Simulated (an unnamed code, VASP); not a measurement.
**MgS: VASP beside the unnamed code**

```xyz
2
Lattice="-0.0244 2.8097 2.8097 2.8097 -0.0244 2.8097 2.8097 2.8097 -0.0244" Properties=species:S:1:pos:R:3 pbc="T T T"
Mg   -0.0048   -0.0048   -0.0048
S     1.4035    1.4035    1.4035
```

Alike in both runs: task single point; functional PBEsol; k mesh 6 × 6 × 6; no spin polarisation.

|  | VASP | unnamed code |
| --- | --- | --- |
| version | VASP 6.6.1 | unnamed code |
| potentials or method | VASP PAW PBE potentials, release 64 (Mg, S) | scalar-relativistic, plane waves, PAW |
| plane-wave cutoff (eV) | 600 | 420 |
| occupations | gaussian, width 0.01 eV | fixed |
| valence electrons in the cell | 8 | 16 |

|  | VASP | unnamed code | unnamed code less VASP |
| --- | --- | --- | --- |
| gap on the k mesh at the Fermi level (eV) | 3.29 | 3.29 | -0.002 |
| least direct gap on the mesh (eV) | 3.29 | 3.29 | -0.002 |

VASP's potentials were made for PBE, not for PBEsol, and the unnamed code warns of the same on its side. VASP's potentials hold 8 valence electrons a cell and the unnamed code's 16, so a difference there can come from the potentials and not from the codes.

How long it took:

- unnamed code: 0.92 s of wall time on 4 threads of an Arm Neoverse V2, started by `dft run input.yaml --threads 4 --pin off --max-ram 10240MiB --backend cpu --events-out ev --progress --plain --runs-dir out`.

Each time is that of a single run on a shared host, so it is rough. A time includes anything else that the run computed. The unnamed code was a development build.
